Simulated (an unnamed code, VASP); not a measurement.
# Two plane-wave programs on Si4Se3

```
Si Se
1.0
     3.30967    1.91084    4.50712
    -3.30967    1.91084    4.50712
     0.00000   -3.82168    4.50712
Si Se
4 3
Direct
  0.30091 0.25557 0.65419
  0.65419 0.30091 0.25557
  0.25557 0.65419 0.30091
  0.15183 0.15183 0.15183
  0.17660 0.95113 0.58239
  0.58239 0.17660 0.95113
  0.95113 0.58239 0.17660
```

Alike in both runs: functional PBE; k mesh 3 × 3 × 3; occupations gaussian, width 0.2 eV; no spin polarisation.

The unnamed code relaxed the structure, and its values are those at the end. VASP's run is a single point on that final structure, the one shown.

```csv
,VASP,unnamed code
version,VASP 6.6.1,unnamed code
potentials or method,"VASP PAW PBE potentials, release 64 (Si, Se)","scalar-relativistic, plane waves, PAW"
plane-wave cutoff (eV),500,420
valence electrons in the cell,34,64
```

|  | VASP | unnamed code | unnamed code less VASP |
| --- | --- | --- | --- |
| gap on the k mesh at the Fermi level (eV) | none | none | - |
| pressure (GPa) | 0.1 | 0.0 | -0.04 |
| rms of the force components (eV/Å) | 0.016 | 0.017 | +0.0016 |

A gap of «none» marks a metal or a gap that the smearing closes. VASP's potentials hold 34 valence electrons a cell and the unnamed code's 64, so a difference there can come from the potentials and not from the codes.

The k mesh is coarse, so the values compare programs but aren't converged.

How long it took:

- unnamed code: 126 s of wall time on 1 thread of an Intel Xeon at 2.5 GHz (Skylake/Cascade Lake), started by `dft run input.yaml --threads 1 --pin off --max-ram 2560MiB --backend cpu --events-out ev --progress --plain --runs-dir out`.

Each time is that of a single run on a shared host, so it is rough. The unnamed code's time covers its whole relaxation, of 17 steps. The unnamed code was a development build.
